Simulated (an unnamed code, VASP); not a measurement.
One calculation of CuO, two programs

```
Cu O
1.0
     2.34185   -1.71130    0.00000
     2.34185    1.71130    0.00000
    -0.85003    0.00000    5.05787
Cu O
2 2
Direct
  0.00000 0.50000 0.00000
  0.50000 0.00000 0.50000
  0.58160 0.41840 0.25000
  0.41840 0.58160 0.75000
```

Alike in both runs: task single point; functional PBE; k mesh 6 × 6 × 4; occupations gaussian, width 0.1 eV; collinear spin; Hubbard terms Cu d U = 4.0 eV.

|  | VASP | unnamed code |
| --- | --- | --- |
| version | VASP 6.6.1 | unnamed code |
| potentials or method | VASP PAW PBE potentials, release 64 (Cu, O) | scalar-relativistic, plane waves, PAW |
| plane-wave cutoff (eV) | 600 | 420 |
| valence electrons in the cell | 34 | 50 |

The unnamed code gave:

| Property | Result |
| --- | --- |
| gap on the k mesh at the Fermi level (eV) | 0.41 |
| least direct gap on the mesh (eV) | 0.80 |
| pressure (GPa) | 7.6 |
| traceless stress, the component that is largest in VASP (GPa) | -0.53 |
| rms of the force components (eV/Å) | 0.017 |
| net moment per atom (μB) | 0.00 |
| size of the moment on the site where the two differ most (μB) | 0.53 |

Which values does VASP return?

gap on the k mesh at the Fermi level (eV): 0.68; least direct gap on the mesh (eV): 0.97; pressure (GPa): 3.9; traceless stress, the component that is largest in VASP (GPa): -0.59; rms of the force components (eV/Å): 0.018; net moment per atom (μB): 0.00; size of the moment on the site where the two differ most (μB): 0.57.

Site moments also hang on the region over which each program counts them. The programs project onto different local orbitals, so the same U acts differently, and such runs can settle in different states. Atom by atom the forces differ by 0.001 eV/Å (rms over components). VASP's potentials hold 34 valence electrons a cell and the unnamed code's 50, so a difference there can come from the potentials and not from the codes.

Cost of the runs:

- unnamed code: 3.7 s of wall time on 8 threads of an Arm Neoverse V2, started by `dft run input.yaml --threads 8 --pin off --max-ram 20480MiB --backend cpu --events-out ev --progress --plain --runs-dir out`.

Each run was timed once on a shared host, so it is rough. A run may also have computed things that aren't shown. The unnamed code was a development build. These times show the scale of the cost.
